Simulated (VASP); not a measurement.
# As (R-3m) in VASP: single point with HSE06

Aim: the single point of As with HSE06.

All numbers are computed with VASP 6.6.1; they aren't measurements. Logs are shortened: lines on timing, memory, paths and dates and some standing lists are left out, and cuts for length are marked.

## Step 1: The cell of the first run

The structure is trigonal, space group R-3m (No. 166). Conventional cell: a = 3.760 Å, b = 3.760 Å, c = 10.547 Å, α = 90.00°, β = 90.00°, γ = 120.00°. Within 3.3 Å of As (site symmetry 3m) lie 6 As at 2.52 to 3.12 Å.

## Step 2: Single point, HSE06, non-collinear spin, zero start, spin-orbit coupling

Contents of POSCAR:

```
As
1.0
    1.8799000000      1.0853607700      3.5158333300
   -1.8799000000      1.0853607700      3.5158333300
    0.0000000000     -2.1707215400      3.5158333300
As
2
Direct
    0.2271000000      0.2271000000      0.2271000000
    0.7729000000      0.7729000000      0.7729000000
```

Contents of INCAR.step1:

```
PREC = Accurate
ENCUT = 520
EDIFF = 1E-5
ISMEAR = 0
SIGMA = 0.03
LREAL = False
LASPH = True
NELM = 150
ALGO = Normal
ISIF = 2
LWAVE = True
LCHARG = False
MAGMOM = 0 0 0 0 0 0
LORBIT = 11
LSORBIT = True
GGA_COMPAT = False
LORBMOM = True
NBANDS = 22
GGA = PE
KPAR = 4
```

Contents of INCAR.step2:

```
PREC = Accurate
ENCUT = 520
EDIFF = 1E-6
ISMEAR = 0
SIGMA = 0.03
LREAL = False
LASPH = True
NELM = 150
ALGO = Normal
ISIF = 2
LWAVE = False
LCHARG = False
MAGMOM = 0 0 0 0 0 0
LORBIT = 11
LSORBIT = True
GGA_COMPAT = False
LORBMOM = True
GGA = PE
LHFCALC = True
HFSCREEN = 0.2079
PRECFOCK = Normal
NBANDS = 22
ISTART = 1
KPAR = 4
```

Contents of KPOINTS:

```
Automatic mesh
0
Gamma
  6 6 6
```

Potentials or basis: VASP PAW PBE potentials, release 64 (As).

Run with:

```console
$ cat potpaw_PBE.64/As/POTCAR > POTCAR
$ cp INCAR.step1 INCAR
$ mpirun -np 4 vasp_ncl > vasp.out
$ cp INCAR.step2 INCAR
$ mpirun -np 4 vasp_ncl > vasp.out
```

OUTCAR:

```text
PREC = Accurate
   ENCUT = 520
   EDIFF = 1E-6
   ISMEAR = 0
   LREAL = False
   LASPH = True
   NELM = 150
   ISIF = 2
   LORBIT = 11
   LSORBIT = True
   GGA = PE
   LHFCALC = True
   HFSCREEN = 0.2079
   PRECFOCK = Normal
   ISTART = 1

 ion  position               nearest neighbor table
   1  0.227  0.227  0.227-   2 2.52   2 2.52   2 2.52
   2  0.773  0.773  0.773-   1 2.52   1 2.52   1 2.52

  LATTYP: Found a trigonal (rhomboedric) cell.
 ALAT       =     4.1319627316
 COS(alpha) =     0.5860130040

  Lattice vectors:

 A1 = (   1.8799000000,   1.0853607700,   3.5158333300)
 A2 = (  -1.8799000000,   1.0853607700,   3.5158333300)
 A3 = (   0.0000000000,  -2.1707215400,   3.5158333300)

Analysis of symmetry for initial positions (statically):
=====================================================================
 Subroutine PRICEL returns:
 Original cell was already a primitive cell.

 Routine SETGRP: Setting up the symmetry group for a
 trigonal (rhombohedral) supercell.

 Subroutine GETGRP returns: Found 12 space group operations
 (whereof 12 operations were pure point group operations)
 out of a pool of 12 trial point group operations.

The static configuration has the point symmetry D_3d.

Analysis of symmetry for dynamics (positions and initial velocities):
=====================================================================
 Subroutine PRICEL returns:
 Original cell was already a primitive cell.

 Routine SETGRP: Setting up the symmetry group for a
 trigonal (rhombohedral) supercell.

 Subroutine GETGRP returns: Found 12 space group operations
 (whereof 12 operations were pure point group operations)
 out of a pool of 12 trial point group operations.

The dynamic configuration has the point symmetry D_3d.

Analysis of structural, dynamic, and magnetic symmetry:
=====================================================================
 Subroutine PRICEL returns:
 Original cell was already a primitive cell.

 Routine SETGRP: Setting up the symmetry group for a
 trigonal (rhombohedral) supercell.

 Subroutine GETGRP returns: Found 12 space group operations
 (whereof 12 operations were pure point group operations)
 out of a pool of 12 trial point group operations.

The overall configuration has the point symmetry D_3d.

 Subroutine INISYM returns: Found 12 space group operations
 (whereof 12 operations are pure point group operations),
 and found     1 'primitive' translations

----------------------------------------------------------------------------------------

                                     Primitive cell

  volume of cell :      43.0416

  direct lattice vectors                    reciprocal lattice vectors
     1.879900000  1.085360770  3.515833330     0.265971594  0.153558772  0.094809197
    -1.879900000  1.085360770  3.515833330    -0.265971594  0.153558772  0.094809197
     0.000000000 -2.170721540  3.515833330     0.000000000 -0.307117543  0.094809197

  length of vectors
     4.131962732  4.131962732  4.131962731     0.321418682  0.321418682  0.321418682

  position of ions in fractional coordinates (direct lattice)
     0.227100000  0.227100000  0.227100000
     0.772900000  0.772900000  0.772900000

  ion indices of the primitive-cell ions
   primitive index   ion index
                 1           1
                 2           2

----------------------------------------------------------------------------------------

 KPOINTS: Automatic mesh

Automatic generation of k-mesh.
 Grid dimensions read from file:
 generate k-points for:    6    6    6

 Generating k-lattice:

  Cartesian coordinates                     Fractional coordinates (reciprocal lattice)
[... 102 lines left out ...]
 maximum number of plane-waves:      2340
  NGX = 24; NGY = 24; NGZ = 24

 number of electron      10.0000000 magnetization      -0.0000000      0.0000000      0.0000000

 number of electron      10.0000000 magnetization       0.0000000     -0.0000000     -0.0000013

 Free energy of the ion-electron system (eV)
  ---------------------------------------------------
  ext. energy  EPLUGINS =         0.00000000
  ---------------------------------------------------
  free energy    TOTEN  =       -11.23896650 eV

  energy without entropy =      -11.23849635  energy(sigma->0) =      -11.23873143

 E-fermi :   5.3811     XC(G=0):  -8.3014

 val. band max:        5.3810954109   @ k =   0.3333   0.1667   0.1667
 cond. band min:       5.3810982966   @ k =   0.3333   0.1667   0.1667
 fundamental gap:      0.0000028857
 Fermi energy:         5.3810968537

 k-point     1 :       0.0000    0.0000    0.0000
  band No.  band energies     occupation
      1     -11.4354      1.00000
      2     -11.4354      1.00000
      3      -1.0317      1.00000
      4      -1.0317      1.00000
      5       2.3026      1.00000
      6       2.3026      1.00000
[... 589 lines left out ...]
     21      17.8789      0.00000
     22      17.8789      0.00000

 [... further k-points ...]

------------------------ aborting loop because EDIFF is reached ----------------------------------------

  FORCE on cell =-STRESS in cart. coord.  units (eV):
  Direction    XX          YY          ZZ          XY          YZ          ZX
  --------------------------------------------------------------------------------------
  -------------------------------------------------------------------------------------
  Total        0.0352573      0.0352573     -0.0824059      0.0000000      0.0000000      0.0000000
  in kB        1.3124163      1.3124163     -3.0674697      0.0000000      0.0000000      0.0000000
  external PRESSURE =      -0.1475457 kB  Pullay stress =       0.0000000 kB

 VOLUME and BASIS-vectors are now :
 -----------------------------------------------------------------------------
  energy-cutoff  :      520.00
  volume of cell :       43.04
      direct lattice vectors                 reciprocal lattice vectors
     1.879900000  1.085360770  3.515833330     0.265971594  0.153558772  0.094809197
    -1.879900000  1.085360770  3.515833330    -0.265971594  0.153558772  0.094809197
     0.000000000 -2.170721540  3.515833330     0.000000000 -0.307117543  0.094809197

 POSITION                                       TOTAL-FORCE (eV/Angst)
 -----------------------------------------------------------------------------------
      0.00000      0.00000      2.39534         0.000000      0.000000     -0.193608
      0.00000      0.00000      8.15216         0.000000      0.000000      0.193608
 -----------------------------------------------------------------------------------
    total drift:                                0.000000     -0.000000     -0.000000

  FREE ENERGIE OF THE ION-ELECTRON SYSTEM (eV)
  ---------------------------------------------------
  free  energy   TOTEN  =       -11.2389665043 eV

  energy  without entropy=      -11.2384963463  energy(sigma->0) =      -11.23873143

 orbital moment (x)

 # of ion     p       d       tot
 ----------------------------------------
  1        -0.000  -0.000  -0.000
  2        -0.000  -0.000  -0.000
 ----------------------------------------
           -0.000  -0.000  -0.000

 orbital moment (y)

 # of ion     p       d       tot
 ----------------------------------------
  1         0.000   0.000   0.000
  2         0.000   0.000   0.000
 ----------------------------------------
            0.000   0.000   0.000

 orbital moment (z)

 # of ion     p       d       tot
 ----------------------------------------
  1        -0.000   0.000  -0.000
  2        -0.000   0.000  -0.000
 ----------------------------------------
           -0.000   0.000  -0.000

 Spin-Orbit-Coupling matrix elements

 Ion:    1  E_soc:     -0.0244919
 l=   1
     0.0000000    -0.0041854    -0.0038582
    -0.0041854     0.0000000    -0.0041854
    -0.0038582    -0.0041854     0.0000000
 l=   2
     0.0000000    -0.0000008     0.0000000    -0.0000008    -0.0000078
    -0.0000008     0.0000000    -0.0000033     0.0000007    -0.0000008
     0.0000000    -0.0000033     0.0000000    -0.0000033     0.0000000
    -0.0000008     0.0000007    -0.0000033     0.0000000    -0.0000008
    -0.0000078    -0.0000008     0.0000000    -0.0000008     0.0000000
 l=   3
     0.0000000     0.0000000     0.0000000     0.0000000     0.0000000     0.0000000     0.0000000
     0.0000000     0.0000000     0.0000000     0.0000000     0.0000000     0.0000000     0.0000000
     0.0000000     0.0000000     0.0000000     0.0000000     0.0000000     0.0000000     0.0000000
     0.0000000     0.0000000     0.0000000     0.0000000     0.0000000     0.0000000     0.0000000
     0.0000000     0.0000000     0.0000000     0.0000000     0.0000000     0.0000000     0.0000000
     0.0000000     0.0000000     0.0000000     0.0000000     0.0000000     0.0000000     0.0000000
     0.0000000     0.0000000     0.0000000     0.0000000     0.0000000     0.0000000     0.0000000

 Ion:    2  E_soc:     -0.0244919
 l=   1
     0.0000000    -0.0041854    -0.0038582
    -0.0041854     0.0000000    -0.0041854
    -0.0038582    -0.0041854     0.0000000
 l=   2
     0.0000000    -0.0000008     0.0000000    -0.0000008    -0.0000078
    -0.0000008     0.0000000    -0.0000033     0.0000007    -0.0000008
     0.0000000    -0.0000033     0.0000000    -0.0000033     0.0000000
    -0.0000008     0.0000007    -0.0000033     0.0000000    -0.0000008
    -0.0000078    -0.0000008     0.0000000    -0.0000008     0.0000000
 l=   3
     0.0000000     0.0000000     0.0000000     0.0000000     0.0000000     0.0000000     0.0000000
     0.0000000     0.0000000     0.0000000     0.0000000     0.0000000     0.0000000     0.0000000
     0.0000000     0.0000000     0.0000000     0.0000000     0.0000000     0.0000000     0.0000000
     0.0000000     0.0000000     0.0000000     0.0000000     0.0000000     0.0000000     0.0000000
     0.0000000     0.0000000     0.0000000     0.0000000     0.0000000     0.0000000     0.0000000
     0.0000000     0.0000000     0.0000000     0.0000000     0.0000000     0.0000000     0.0000000
     0.0000000     0.0000000     0.0000000     0.0000000     0.0000000     0.0000000     0.0000000

 total charge

# of ion       s       p       d       tot
------------------------------------------
    1        1.322   1.366   0.052   2.740
    2        1.322   1.366   0.052   2.740
--------------------------------------------------
tot          2.644   2.732   0.104   5.480

 magnetization (x)

# of ion       s       p       d       tot
------------------------------------------
    1        0.000   0.000  -0.000   0.000
    2        0.000   0.000  -0.000   0.000
--------------------------------------------------
tot          0.000   0.000  -0.000   0.000

 magnetization (y)

# of ion       s       p       d       tot
------------------------------------------
    1        0.000   0.000   0.000   0.000
    2        0.000   0.000   0.000   0.000
--------------------------------------------------
tot          0.000   0.000   0.000   0.000

 magnetization (z)

# of ion       s       p       d       tot
------------------------------------------
    1        0.000   0.000   0.000   0.000
    2        0.000   0.000   0.000   0.000
--------------------------------------------------
tot          0.000   0.000   0.000   0.000
```

Wall time 55 min (4 MPI ranks of Intel Xeon Platinum 8488C (Sapphire Rapids), shared host); peak memory 0.44 GiB.

Results:

| Quantity | Value |
| --- | --- |
| Free energy | -11.2390 eV |
| Pressure | 0.0 GPa |
| Largest force | 0.194 eV/Å |
| Net moment | 0.00 μB per cell |
| Valence electrons inside the program's atomic spheres | As 2.74 |

Forces on the atoms (eV/Å):
```
As   0.000  0.000 -0.194
As   0.000  0.000  0.194
```

Stress tensor (GPa, compression positive):
```
 0.13  0.00  0.00
 0.00  0.13  0.00
 0.00  0.00 -0.31
```

Moments on the atoms (μB; x, y, z):
```
As  0.00 0.00 0.00
As  0.00 0.00 0.00
```

Caveat: the PAW data sets were made with another functional, which shifts forces and pressure a little.
